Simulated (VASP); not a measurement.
Here is a VASP 6.6.1 calculation.

INCAR

```
SYSTEM = LaPtSO
PREC     = Accurate       ! precision mode
ENCUT    = 600            ! plane-wave cutoff, eV
EDIFF    = 1E-6           ! SCF threshold, eV
ISMEAR   = -1             ! smearing method
SIGMA    = 0.0636         ! smearing width, eV
LREAL    = .FALSE.        ! projectors in reciprocal space
LASPH    = .TRUE.         ! aspherical terms in the spheres
NELM     = 100            ! most SCF steps
ALGO     = Normal         ! electronic algorithm
ISIF     = 3              ! what is computed and relaxed
LWAVE    = .FALSE.        ! write WAVECAR
LCHARG   = .FALSE.        ! write CHGCAR
GGA      = CA             ! functional
IBRION   = 2              ! ionic algorithm
NSW      = 60             ! ionic steps
EDIFFG   = -0.03          ! ionic threshold
PSTRESS  = 50.0
```

KPOINTS

```
Automatic mesh
0
G
  5 5 2
  0 0 0
```

Contents of POSCAR:

```
LaPtSO
1.0
    3.9673688200     -0.0003970900      0.0053114900
   -0.0003970900      4.0201608000     -0.0262741200
    0.0118538700     -0.0586397000      8.5700328900
Pt O S La
2 2 2 2
Direct
    0.7480320000      0.2452610000      0.5016580000
    0.2303330000      0.7612370000      0.5011460000
    0.7543360000      0.2440840000      0.0035620000
    0.2501220000      0.7535480000      0.0016130000
    0.2498850000      0.2455000000      0.6929280000
    0.7434660000      0.7416480000      0.3080680000
    0.2571460000      0.2518960000      0.1304050000
    0.7553140000      0.7473270000      0.8647760000
```

Potentials or basis: VASP PAW LDA potentials, release 64 (Pt, O, S, La).

Command:

```console
$ cat potpaw_LDA.64/Pt/POTCAR potpaw_LDA.64/O/POTCAR potpaw_LDA.64/S/POTCAR potpaw_LDA.64/La/POTCAR > POTCAR
$ mpirun -np 1 vasp_std > vasp.out
```

Question: Predict the relaxed volume.

Answer: 16.58 Å³/atom.

Question: What does it give for the space group after relaxing (to 0.1 Å)?

Answer: Cmme (No. 67).

The path:
```
step  energy change (eV)  largest force (eV/Å)  pressure (GPa)  volume (Å³)
   1              0.0000                2.5235           -1.93       136.68
   3             -0.1513                1.9643            9.73       124.92
   5             -0.3451                0.4015            5.54       125.84
   7             -0.4128                0.3168            3.56       127.46
   9             -0.4174                0.5125            4.83       126.87
  11             -0.4092                0.7152            6.08       126.35
  13             -0.4395                0.8802            6.37       126.44
  15             -0.4704                1.4418            8.94       126.82
  17             -0.5297                1.1954            7.05       127.15
  19             -0.7184                1.7974            3.18       131.69
  21             -0.7485                1.4576            4.08       130.31
  23             -1.0748                0.8641            1.91       133.05
  25             -1.0790                0.9548            7.63       129.81
  27             -1.3989                1.1449            7.20       131.73
  29             -1.7033                0.8108            1.37       136.27
  31             -1.7471                0.8113            5.92       133.30
  33             -1.8534                0.6963            5.21       133.17
  35             -1.9059                0.2319            3.82       133.57
  37             -1.8767                0.2281            5.71       132.14
  39             -1.8969                0.0864            4.98       132.58
  41             -1.8997                0.0761            4.77       132.62
  43             -1.8891                0.0474            5.29       132.25
  45             -1.8951                0.0486            5.09       132.41
  47             -1.8997                0.0330            4.94       132.54
  48             -1.9019                0.0253            4.87       132.61
```

Caveat: the k points lie up to 0.36 Å⁻¹ apart in the final cell, too coarse for converged energies and pressures of a metal; the cell is relaxed towards a set pressure, so the run minimises the enthalpy, not the energy.

Run time: the LDA cell relaxation behind this (8 atoms in its input) took 61 min (wall time) on one MPI rank of AMD EPYC 9R45 (Zen 5). The host was shared with other jobs, which can slow a run.
